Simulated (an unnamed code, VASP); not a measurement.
# YN in VASP and in the unnamed code

Contents of INCAR:

```
PREC = Accurate
ENCUT = 600
EDIFF = 1E-6
ISMEAR = 0
SIGMA = 0.01
LREAL = False
LASPH = True
NELM = 200
ALGO = Normal
ISIF = 2
LWAVE = False
LCHARG = False
LNONCOLLINEAR = True
MAGMOM = 0 0 0 0 0 0
LORBIT = 11
LSORBIT = True
GGA_COMPAT = False
LORBMOM = True
LMAXMIX = 4
GGA = PS
IVDW = 12
NBANDS = 28
```

KPOINTS

```
regular mesh
0
Gamma
  9 9 9
```

File POSCAR:

```
YN
1.0
    3.4485597700      0.0000000000      0.0000000000
    1.7242798850      2.9865403673      0.0000000000
    1.7242798850      0.9955134558      2.8157372613
Y N
1 1
Direct
    0.0000000000      0.0000000000      0.0000000000
    0.5000000000      0.5000000000      0.5000000000
```

input.yaml

```yaml
crystal:
  lattice:
    - [3.44855977, 0.0, 0.0]
    - [1.724279885, 2.9865403673, 0.0]
    - [1.724279885, 0.9955134558, 2.8157372613]
  atoms:
    - { symbol: "Y", position: [0.0, 0.0, 0.0] }
    - { symbol: "N", position: [0.5, 0.5, 0.5] }
hamiltonian:
  xc: pbesol
  pseudopotentials: { kind: paw_fr }
  dispersion: d3bj
magnetization:
  noncollinear: true
  spin_orbit: true
kpoints:
  mp_grid: { grid: [9, 9, 9] }
scf:
  occupations: { method: fixed }
output:
  forces: true
  stress: true
  eigenvalues: true
```

Alike in both runs: task single point; functional PBEsol; dispersion D3(BJ); k mesh 9 × 9 × 9; non-collinear spin, spin-orbit coupling.

```csv
,VASP,unnamed code
version,VASP 6.6.1,unnamed code
potentials or method,"VASP PAW PBE potentials, release 64 (Y_sv, N)",unnamed-code PAW
plane-wave cutoff (eV),600,420
occupations,"gaussian, width 0.01 eV",fixed
valence electrons in the cell,16,16
```

```tsv
	VASP	unnamed code	unnamed code less VASP
pressure (GPa)	-6.1	-5.8	+0.22
```

VASP's potentials were made for PBE, not for PBEsol.

Noted on the unnamed code's run: odd divisions of the mesh miss points on the zone boundary, where band edges often lie, so the gap on the mesh can be too wide.

How long it took:

- unnamed code: 2.2 s of wall time on 2 threads of an Arm Neoverse V1, started by `dft run input.yaml --threads 2 --pin off --max-ram 5120MiB --backend cpu --events-out ev --progress --plain --runs-dir out`.

Each run was timed once on a host shared with other jobs, which can slow it. A time includes anything else that the run computed. The unnamed code was a development build. These times show the scale of the cost.
